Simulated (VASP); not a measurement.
Input of a VASP 6.6.1 run:

The input INCAR:

```
ALGO = Normal
EDIFF = 1E-6
ENCUT = 520
GGA = PE
ISIF = 2
ISMEAR = 0
LASPH = True
LCHARG = False
LREAL = False
LWAVE = False
NBANDS = 19
NELM = 100
PREC = Accurate
SIGMA = 0.01
```

Contents of KPOINTS:

```
k-points
0
Gamma
  12 12 6
```

The input POSCAR:

```
Cd
1.0
    3.0007103730      0.0000000000      0.0000000000
   -1.5003551865      2.5986914124      0.0000000000
    0.0000000000      0.0000000000      5.9261569577
Cd
2
Direct
    0.3333333333      0.6666666667      0.2500000000
    0.6666666667      0.3333333333      0.7500000000
```

Potentials or basis: VASP PAW PBE potentials, release 64 (Cd).

Command:

```console
$ cat potpaw_PBE.64/Cd/POTCAR > POTCAR
$ mpirun -np 1 vasp_std > vasp.out
```

Question: What does it give for the band gap on the k mesh?

Answer: Zero (bands 12 and 13 overlap by 4.11 eV).

Question: What does it give for the pressure?

Answer: 0.2 GPa.

Stress tensor (GPa, compression positive):
```
0.29 0.00 0.00
0.00 0.29 0.00
0.00 0.00 0.00
```

Run time: the PBE single point behind this (2 atoms in its input) took 40 s of wall time on one MPI rank of Intel Xeon Platinum 8259CL (Skylake/Cascade Lake). The host was shared with other jobs, which can slow a run.
